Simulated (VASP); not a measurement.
Wanted: the native input for a VASP 6.6.1 run.

- Task: single point
- Functional: r2SCAN
- Potentials or basis: VASP PAW PBE potentials, release 64 (Ag)
- Cutoff: 550 eV
- k mesh: 18 × 18 × 18
- Occupations: gaussian, width 0.05 eV
- Spin: no spin polarisation
- Dipole correction: no
- Further INCAR settings: ALGO = Normal; EDIFF = 1e-06; NBANDS = 12

Crystal: Ag.

```xyz
1
Lattice="-1.6400 1.6400 1.6400 1.6400 -1.6400 1.6400 1.6400 1.6400 -1.6400" Properties=species:S:1:pos:R:3 pbc="T T T"
Ag    0.0000    0.0000    0.0000
```

This isn't the form of Ag at room conditions, which is fcc.

The input as run:

POSCAR

```
Ag
1.0
   -1.6400479097      1.6400479097      1.6400479097
    1.6400479097     -1.6400479097      1.6400479097
    1.6400479097      1.6400479097     -1.6400479097
Ag
1
Direct
    0.0000000000      0.0000000000      0.0000000000
```

INCAR.step1

```
PREC = Accurate
ENCUT = 550
ISMEAR = 0
SIGMA = 0.05
LREAL = False
LASPH = True
NELM = 120
NBANDS = 12
GGA = PE
ALGO = Normal
EDIFF = 1E-5
LWAVE = True
LCHARG = False
GGA_COMPAT = False
```

INCAR.step2

```
PREC = Accurate
ENCUT = 550
EDIFF = 1E-6
ISMEAR = 0
SIGMA = 0.05
LREAL = False
LASPH = True
NELM = 120
ALGO = Normal
ISIF = 2
LWAVE = False
LCHARG = False
METAGGA = R2SCAN
LMIXTAU = True
NBANDS = 12
ISTART = 1
GGA_COMPAT = False
```

KPOINTS

```
Automatic mesh
0
Gamma
  18 18 18
```

Potentials or basis: VASP PAW PBE potentials, release 64 (Ag).

Launch:

```sh
$ cat potpaw_PBE.64/Ag/POTCAR > POTCAR
$ cp INCAR.step1 INCAR
$ mpirun -np 1 vasp_std > vasp.out
$ cp INCAR.step2 INCAR
$ mpirun -np 1 vasp_std > vasp.out
```

It gave:

| Property | Result |
| --- | --- |
| Pressure | -0.9 GPa |
| Band gap on the k mesh | zero (an odd number of electrons rules out a gap without spin polarisation) |

Caveat: the PAW data sets were made with another functional, which shifts forces and pressure a little.

Run time: 81 s on 1 thread of Intel Xeon 8481C, on a shared host, peak memory 0.18 GiB.
